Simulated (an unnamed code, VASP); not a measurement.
**Cu2O in VASP and in the unnamed code**

POSCAR

```
Cu2O
1.0
    4.2725993300      0.0000000000      0.0000000000
    0.0000000000      4.2725993300      0.0000000000
    0.0000000000      0.0000000000      4.2725993300
Cu O
4 2
Direct
    0.2500000000      0.2500000000      0.2500000000
    0.2500000000      0.7500000000      0.7500000000
    0.7500000000      0.7500000000      0.2500000000
    0.7500000000      0.2500000000      0.7500000000
    0.0000000000      0.0000000000      0.0000000000
    0.5000000000      0.5000000000      0.5000000000
```

File INCAR.step1:

```
PREC     = Accurate       # precision mode
ENCUT    = 580            # plane-wave cutoff, eV
ISMEAR   = -1             # smearing method
SIGMA    = 0.02           # smearing width, eV
LREAL    = F              # projectors in reciprocal space
LASPH    = T              # aspherical terms in the spheres
NELM     = 120            # most SCF steps
GGA      = PE             # functional
ALGO     = Normal         # electronic algorithm
EDIFF    = 1E-5           # SCF threshold, eV
LWAVE    = T              # write WAVECAR
LCHARG   = F              # write CHGCAR
GGA_COMPAT= F            
IBRION   = 2              # ionic algorithm
EDIFFG   = -0.01          # ionic threshold
NELMIN   = 4            
NSW      = 100            # ionic steps
KPAR     = 4
```

INCAR.step2

```
PREC     = Accurate       # precision mode
ENCUT    = 580            # plane-wave cutoff, eV
EDIFF    = 1E-7           # SCF threshold, eV
ISMEAR   = -1             # smearing method
SIGMA    = 0.02           # smearing width, eV
LREAL    = F              # projectors in reciprocal space
LASPH    = T              # aspherical terms in the spheres
NELM     = 120            # most SCF steps
ALGO     = Normal         # electronic algorithm
ISIF     = 2              # what is computed and relaxed
LWAVE    = F              # write WAVECAR
LCHARG   = F              # write CHGCAR
METAGGA  = R2SCAN         # meta-GGA
LMIXTAU  = T            
IBRION   = 2              # ionic algorithm
NSW      = 50             # ionic steps
EDIFFG   = -0.01          # ionic threshold
ISTART   = 1            
GGA_COMPAT= F            
NELMIN   = 4            
KPAR     = 4
```

KPOINTS

```
regular mesh
0
Gamma
  8 8 8
```

Input for the unnamed code:

```yaml
crystal:
  lattice:
    - [4.27259933, 0.0, 0.0]
    - [0.0, 4.27259933, 0.0]
    - [0.0, 0.0, 4.27259933]
  atoms:
    - { symbol: Cu, position: [0.25, 0.25, 0.25] }
    - { symbol: Cu, position: [0.25, 0.75, 0.75] }
    - { symbol: Cu, position: [0.75, 0.75, 0.25] }
    - { symbol: Cu, position: [0.75, 0.25, 0.75] }
    - { symbol: O, position: [0.0, 0.0, 0.0] }
    - { symbol: O, position: [0.5, 0.5, 0.5] }
  symmetry: { tolerance: 0.0003 }
hamiltonian:
  xc: r2scan
  pseudopotentials: { kind: paw, paw: { folder: soft_1 } }
basis:
  ecutwfc: 500
magnetization:
  spin_polarized: false
scf:
  occupations: { method: fermi_dirac, width: 0.02 }
kpoints:
  mp_grid: { grid: [8, 8, 8], shift: [0, 0, 0] }
  band_path:
    path:
      - [0.0, 0.0, 0.0]
      - [0.0, 0.5, 0.0]
      - [0.5, 0.5, 0.0]
      - [0.0, 0.0, 0.0]
      - [0.5, 0.5, 0.5]
      - [0.0, 0.5, 0.0]
      - [0.5, 0.5, 0.5]
      - [0.5, 0.5, 0.0]
    npoints: 10
output:
  forces: true
  stress: true
  eigenvalues: true
  write_potential: true
  elf: true
  volumetric_format: npy
  dos: { e_range: [-12, 8], de: 0.05 }
relax:
  max_steps: 30
```

Alike in both runs: task relaxation of the atoms; functional r2SCAN; k mesh 8 × 8 × 8; occupations fermi-dirac, width 0.02 eV; no spin polarisation.

```csv
,VASP,unnamed code
version,VASP 6.6.1,unnamed code
potentials or method,"VASP PAW PBE potentials, release 64 (Cu, O)",PAW plane waves
plane-wave cutoff (eV),580,500
valence electrons in the cell,56,88
```

|  | VASP | unnamed code | unnamed code less VASP |
| --- | --- | --- | --- |
| gap on the k mesh at the Fermi level, each at its own relaxed structure (eV) | 0.75 | 0.75 | +0.001 |

VASP's potentials were made for PBE, not for r2SCAN. VASP's potentials hold 56 valence electrons a cell and the unnamed code's 88, so a difference there can come from the potentials and not from the codes. The unnamed code's warnings: stress scf threshold loose.

Noted on VASP's run: the relaxation stopped at its first step, so nothing moved.

Time and hardware:

|  | VASP | unnamed code |
| --- | --- | --- |
| wall time | not given | 12 s |
| run on | 4 cores (one MPI rank each) | 2 threads |
| processor | virtual AMD Turin | Intel Xeon 6975P-C (Granite Rapids) |
| launch command | `mpirun -np 4 vasp_std > vasp.out` | `dft run input.yaml --threads 2 --pin off --max-ram 5632MiB --backend cpu --events-out ev --progress --plain --runs-dir out` |

Each time is that of a single run on a shared host, so it is rough. The unnamed code's time covers its whole relaxation. The unnamed code was a development build. These times show the scale of the cost.
